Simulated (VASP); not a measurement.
# SnMo (P6/mmm) in VASP: notebook, part 2 of 2

VASP 6.6.1. The steps go on from the part before.

**5. Relaxation of cell and atoms, PBE**

This run uses another cell than the first one, of 25.58 Å³/atom.

INCAR reads:

```
SYSTEM = SnMo
PREC = Accurate
ENCUT = 500
EDIFF = 1E-7
ISMEAR = 0
SIGMA = 0.1
LREAL = .False.
LASPH = .True.
NELM = 120
ALGO = Normal
ISIF = 3
LWAVE = .False.
LCHARG = .False.
GGA = PE
IBRION = 2
NSW = 90
EDIFFG = -0.04
GGA_COMPAT = .False.
NELMIN = 4
```

KPOINTS reads:

```
regular mesh
0
Gamma
  6 6 4
  0 0 0
```

POSCAR reads:

```
SnMo
1.0
    3.5959638600      0.0000000000      0.0000000000
   -1.7979819300      3.1141960500      0.0000000000
    0.0000000000      0.0000000000      4.5692736100
Sn Mo
1 1
Direct
    0.0000000000      0.0000000000      0.5000000000
    0.0000000000      0.0000000000      0.0000000000
```

Potentials or basis: VASP PAW PBE potentials, release 64 (Sn_d, Mo_sv).

Launch:

```
> cat potpaw_PBE.64/Sn_d/POTCAR potpaw_PBE.64/Mo_sv/POTCAR > POTCAR
> mpirun -np 1 vasp_std > vasp.out
```

OUTCAR:

```text
SYSTEM = SnMo
   PREC = Accurate
   ENCUT = 500
   EDIFF = 1E-7
   ISMEAR = 0
   LREAL = .False.
   LASPH = .True.
   NELM = 120
   ISIF = 3
   GGA = PE
   IBRION = 2
   NSW = 90
   EDIFFG = -0.04
   NELMIN = 4

 ion  position               nearest neighbor table
   1  0.000  0.000  0.500-   2 2.28   2 2.28
   2  0.000  0.000  0.000-   1 2.28   1 2.28

  LATTYP: Found a hexagonal cell.
 ALAT       =     3.5959638600
 C/A-ratio  =     1.2706672781

  Lattice vectors:

 A1 = (   3.5959638600,   0.0000000000,   0.0000000000)
 A2 = (  -1.7979819300,   3.1141960500,   0.0000000000)
 A3 = (   0.0000000000,   0.0000000000,   4.5692736100)

Analysis of symmetry for initial positions (statically):
=====================================================================
 Subroutine PRICEL returns:
 Original cell was already a primitive cell.

 Routine SETGRP: Setting up the symmetry group for a
 hexagonal supercell.

 Subroutine GETGRP returns: Found 24 space group operations
 (whereof 24 operations were pure point group operations)
 out of a pool of 24 trial point group operations.

The static configuration has the point symmetry D_6h.

Analysis of symmetry for dynamics (positions and initial velocities):
=====================================================================
 Subroutine PRICEL returns:
 Original cell was already a primitive cell.

 Routine SETGRP: Setting up the symmetry group for a
 hexagonal supercell.

 Subroutine GETGRP returns: Found 24 space group operations
 (whereof 24 operations were pure point group operations)
 out of a pool of 24 trial point group operations.

The dynamic configuration has the point symmetry D_6h.

 Subroutine INISYM returns: Found 24 space group operations
 (whereof 24 operations are pure point group operations),
 and found     1 'primitive' translations

----------------------------------------------------------------------------------------

                                     Primitive cell

  volume of cell :      51.1692

  direct lattice vectors                    reciprocal lattice vectors
     3.595963860  0.000000000  0.000000000     0.278089558  0.160555081  0.000000000
    -1.797981930  3.114196050  0.000000000     0.000000000  0.321110163  0.000000000
     0.000000000  0.000000000  4.569273610     0.000000000  0.000000000  0.218853167

  length of vectors
     3.595963860  3.595963857  4.569273610     0.321110162  0.321110163  0.218853167

  position of ions in fractional coordinates (direct lattice)
     0.000000000  0.000000000  0.500000000
     0.000000000  0.000000000  0.000000000

  ion indices of the primitive-cell ions
   primitive index   ion index
                 1           1
                 2           2

----------------------------------------------------------------------------------------

 KPOINTS: regular mesh

Automatic generation of k-mesh.
 Grid dimensions read from file:
 generate k-points for:    6    6    4

 Generating k-lattice:

  Cartesian coordinates                     Fractional coordinates (reciprocal lattice)
     0.046348260  0.026759180  0.000000000     0.166666667  0.000000000  0.000000000
     0.000000000  0.053518360  0.000000000     0.000000000  0.166666667  0.000000000
     0.000000000  0.000000000  0.054713292     0.000000000  0.000000000  0.250000000

  Length of vectors
     0.053518360  0.053518360  0.054713292

  Shift w.r.t. Gamma in fractional coordinates (k-lattice)
     0.000000000  0.000000000  0.000000000

 Subroutine IBZKPT returns following result:
 ===========================================

 Found     21 irreducible k-points:

 Following reciprocal coordinates:
            Coordinates               Weight
  0.000000  0.000000  0.000000      1.000000
  0.166667  0.000000  0.000000      6.000000
  0.333333  0.000000  0.000000      6.000000
  0.500000  0.000000  0.000000      3.000000
  0.166667  0.166667  0.000000      6.000000
  0.333333  0.166667  0.000000     12.000000
[... 13 lines left out ...]
  0.333333  0.166667  0.500000     12.000000
  0.333333  0.333333  0.500000      2.000000
   k-points           NKPTS =     21   k-points in BZ     NKDIM =     21   number of bands    NBANDS=     18
   number of dos      NEDOS =    301   number of ions     NIONS =      2
   total plane-waves  NPLWV =  28224
   dimension x,y,z NGX =    28 NGY =   28 NGZ =   36
   dimension x,y,z NGXF=    56 NGYF=   56 NGZF=   72
   ions per type =               1   1
   NGX,Y,Z   is equivalent  to a cutoff of  12.94, 12.94, 13.10 a.u.
   NGXF,Y,Z  is equivalent  to a cutoff of  25.89, 25.89, 26.20 a.u.
 SYSTEM =  SnMo
   PREC   = accura    normal or accurate (medium, high low for compatibility)
   ISTART =      0    job   : 0-new  1-cont  2-samecut
   ICHARG =      2    charge: 1-file 2-atom 10-const
   ISPIN  =      1    spin polarized calculation?
   LNONCOLLINEAR =      F non collinear calculations
   LSORBIT =      F    spin-orbit coupling
   LASPH  =      T    aspherical Exc in radial PAW
   ENCUT  =  500.0 eV  36.75 Ry    6.06 a.u.   6.56  6.56  8.33*2*pi/ulx,y,z
   NELM   =    120;   NELMIN=  4; NELMDL= -5     # of ELM steps
   EDIFF  = 0.1E-06   stopping-criterion for ELM
   LREAL  =      F    real-space projection
   EDIFFG = -.4E-01   stopping-criterion for IOM
   NSW    =     90    number of steps for IOM
   IBRION =      2    ionic relax: 0-MD 1-quasi-New 2-CG
   NFREE  =      1    steps in history (QN), initial steepest desc. (CG)
   ISIF   =      3    stress and relaxation
   ISYM   =      2    0-nonsym 1-usesym 2-fastsym
   POTIM  = 0.5000    time-step for ionic-motion
   TEBEG  =    0.0;   TEEND  =   0.0 temperature during run
   PSTRESS=    0.0 pullay stress
   NELECT =      28.0000    total number of electrons
   NUPDOWN=      -1.0000    fix difference up-down
   EMIN   =  10.00;   EMAX   =-10.00  energy-range for DOS
   EFERMI =   0.00;   METHOD = LEGACY
   ISMEAR =     0;   SIGMA  =   0.10  broadening in eV -4-tet -1-fermi 0-gaus
   EFERMI_NEDOS =   21; number of points for ismear=-14 and -15
   IALGO  =     38    algorithm
   IMIX   =      4    mixing-type and parameters
     AMIX     =   0.40;   BMIX     =  1.00
     AMIX_MAG =   1.60;   BMIX_MAG =  1.00
  volume/ion in A,a.u.               =      25.58       172.65
  Fermi-wavevector in a.u.,A,eV,Ry     =   1.339033  2.530406 24.395383  1.793010
  Thomas-Fermi vector in A             =   2.467457
   LORBIT       =      0    0 simple, 1 ext, 2 COOP (PROOUT), +10 PAW based schemes
   GGA     = PE    functional components
   LHFCALC =     F    Hartree Fock is set to
   AEXX    =    0.0000 exact exchange contribution
   IVDW    =     0    specifies the selected vdW correction
   LEPSILON=     F    determine dielectric tensor
   LRPA    =     F    only Hartree local field effects (RPA)
 conjugate gradient relaxation of ions
 non-spin polarized calculation
 Gauss-broadening in eV      SIGMA  =   0.10
  energy-cutoff  :      500.00
  volume of cell :       51.17
 maximum number of plane-waves:      1325
 NGX is ok and might be reduce to    28

--------------------------------------- Ionic step        1  -------------------------------------------

 number of electron      28.0000001 magnetization

 Free energy of the ion-electron system (eV)
  ---------------------------------------------------
  ext. energy  EPLUGINS =         0.00000000
  ---------------------------------------------------
  free energy    TOTEN  =        -9.10481777 eV

  energy without entropy =       -9.06880027  energy(sigma->0) =       -9.08680902

------------------------ aborting loop because EDIFF is reached ----------------------------------------

  FORCE on cell =-STRESS in cart. coord.  units (eV):
  Direction    XX          YY          ZZ          XY          YZ          ZX
  --------------------------------------------------------------------------------------
  -------------------------------------------------------------------------------------
  Total       -4.6874705     -4.6874705     29.5315100      0.0000000      0.0000000      0.0000000
  in kB     -146.7711514   -146.7711510    924.6722070      0.0000000      0.0000000      0.0000000
  external PRESSURE =     210.3766348 kB  Pullay stress =       0.0000000 kB
[... 976 lines left out ...]
      5     -15.6642      2.00000
      6     -15.6642      2.00000
[... 10 lines left out ...]
     17       6.6370      0.00000
     18       8.9046      0.00000

[... ionic steps 4 to 8 ...]

--------------------------------------- Ionic step        9  -------------------------------------------

 number of electron      28.0000011 magnetization

------------------------ aborting loop because EDIFF is reached ----------------------------------------
[... 67 lines left out ...]
--------------------------------------- Ionic step       11  -------------------------------------------

 number of electron      28.0000004 magnetization

 Free energy of the ion-electron system (eV)
  ---------------------------------------------------
  ext. energy  EPLUGINS =         0.00000000
  ---------------------------------------------------
  free energy    TOTEN  =       -12.66311512 eV

  energy without entropy =      -12.64139425  energy(sigma->0) =      -12.65225469

 E-fermi :   9.7574     XC(G=0): -11.5888

 val. band max:        9.7339384821   @ k =   0.3333   0.1667   0.2500
 cond. band min:       9.7668514782   @ k =   0.3333   0.1667   0.5000
 fundamental gap:      0.0329129961
 Fermi energy:         9.7573699273
[... 468 lines left out ...]
  FREE ENERGIE OF THE ION-ELECTRON SYSTEM (eV)
  ---------------------------------------------------
  free  energy   TOTEN  =       -12.6631151162 eV

  energy  without entropy=      -12.6413942541  energy(sigma->0) =      -12.65225469

 reached required accuracy - stopping structural energy minimisation
```

OSZICAR:

```text
N       E                     dE             d eps       ncg     rms          rms(c)
DAV:   1     0.261017113758E+03    0.26102E+03   -0.15010E+04   774   0.204E+03
DAV:   2     0.921486610435E+01   -0.25180E+03   -0.24731E+03   792   0.501E+02
DAV:   3    -0.920888758385E+01   -0.18424E+02   -0.17818E+02   906   0.130E+02
[... 129 lines left out ...]
DAV:   4    -0.126631562014E+02    0.11087E-03   -0.96580E-04   868   0.207E-01    0.603E-02
DAV:   5    -0.126631199636E+02    0.36238E-04   -0.12557E-04   836   0.112E-01    0.154E-02
DAV:   6    -0.126631155886E+02    0.43749E-05   -0.18772E-05  1030   0.481E-02    0.509E-03
DAV:   7    -0.126631150828E+02    0.50580E-06   -0.19827E-06   840   0.122E-02    0.145E-03
DAV:   8    -0.126631151162E+02   -0.33384E-07   -0.75948E-08   422   0.238E-03
  11 F= -.12663115E+02 E0= -.12652255E+02  d E =-.693551E-03
```

CONTCAR:

```text
SnMo
   1.00000000000000
     2.9693501183720064   -0.0000000000000000    0.0000000000000000
    -1.4846750591860032    2.5715326333025428    0.0000000000000000
     0.0000000000000000   -0.0000000000000000    5.5575955823202889
  Sn              Mo
     1     1
Direct
     0.0000000000000000    0.0000000000000000    0.5000000000000000
     0.0000000000000000    1.0000000000000000    1.0000000000000000

  0.00000000E+00  0.00000000E+00  0.00000000E+00
  0.00000000E+00  0.00000000E+00  0.00000000E+00
```

Wall time 3.6 min (1 thread of Intel Xeon 8481C, shared host); peak memory 0.19 GiB.

Results:

| Property | Result |
| --- | --- |
| Free energy | -12.6631 eV |
| Relaxed volume | 21.22 Å³/atom |
| Relaxed cell | a = 2.969 Å, b = 2.969 Å, c = 5.558 Å, α = 90.00°, β = 90.00°, γ = 120.00° |
| Space group after relaxing (to 0.1 Å) | P6/mmm (No. 191) |
| Energy gained by relaxing | 1779.1 meV/atom |
| Ionic steps | 11 |
| Pressure after relaxing | -0.1 GPa |
| Band gap on the k mesh | zero (bands 14 and 15 overlap by 1.90 eV) |

Step by step:
```
step  energy change (eV)  largest force (eV/Å)  pressure (GPa)  volume (Å³)
   1              0.0000                0.0000           21.04        51.17
   2             -1.0939                0.0000          -20.30        68.93
   3             -2.1736                0.0000          -17.45        60.55
   4             -2.3000                0.0000          -16.47        59.42
   5             -2.1572                0.0000           -5.99        55.30
   6             -2.3855                0.0000          -14.37        58.05
   7             -2.3881                0.0000          -12.90        57.39
   8             -3.5423                0.0000           -2.78        43.66
   9             -3.5572                0.0000           -0.25        42.55
  10             -3.5576                0.0000            0.47        42.27
  11             -3.5583                0.0000           -0.07        42.44
```

Final structure:
```xyz
2
Lattice="2.9694 0.0000 0.0000 -1.4847 2.5715 0.0000 0.0000 0.0000 5.5576" Properties=species:S:1:pos:R:3 pbc="T T T"
Sn    0.0000    0.0000    2.7788
Mo   -1.4847    2.5715    5.5576
```

Levels at points of the mesh, in eV from the Fermi level:
```csv
k point,band 12,band 13,band 14,band 15,band 16,band 17
"(0.00, 0.00, 0.00)",-3.74,-0.31,-0.31,0.56,1.57,1.57
"(0.50, 0.00, 0.00)",-3.00,-2.39,0.84,0.94,1.95,3.18
"(0.00, 0.00, 0.50)",-3.25,-0.31,-0.31,1.47,1.47,4.07
"(0.50, 0.00, 0.50)",-3.28,-2.11,-0.78,0.59,1.29,3.25
```

Caveat: the volume moved by over 15 % at a fixed basis, so the end points are rough; spin-orbit coupling is left out, which moves the levels of the heavy elements.

**6. The runs side by side**

| task | spin | cell | gap on the mesh (eV) | pressure (GPa) |
| --- | --- | --- | --- | --- |
| single point | off | a = 2.963, b = 2.963, c = 5.572 Å, angles 90.0, 90.0, 120.0°, 2 atoms | none | 0.2 |
| single point | off | a = 3.596, b = 3.596, c = 4.569 Å, angles 90.0, 90.0, 120.0°, 2 atoms | none | 21.0 |
| single point | collinear | a = 2.963, b = 2.963, c = 5.572 Å, angles 90.0, 90.0, 120.0°, 2 atoms | none | 0.2 |
| relaxation of cell and atoms | off | relaxed from a = 3.596, b = 3.596, c = 4.569 Å, angles 90.0, 90.0, 120.0°, 2 atoms | none | -0.1 |

Alike in all rows: level PBE; potentials or basis VASP PAW PBE potentials, release 64 (Sn_d, Mo_sv); k mesh 6 × 6 × 4; cutoff (eV) 500; smearing gaussian 0.1 eV.

Caveats: some runs use coarse meshes; spin-orbit coupling is left out, which moves the levels of the heavy elements; the stress differs along the axes, from -15 to 92 GPa (at least some runs); a moment this small can come from the mesh or the smearing (at least some runs); the volume moved by over 15 % at a fixed basis, so the end points are rough (at least some runs).

Total energies depend on the potentials used, so only differences within one code and one set of settings carry meaning.

The gap in the log of VASP goes by the Fermi energy; the results here count the filled bands.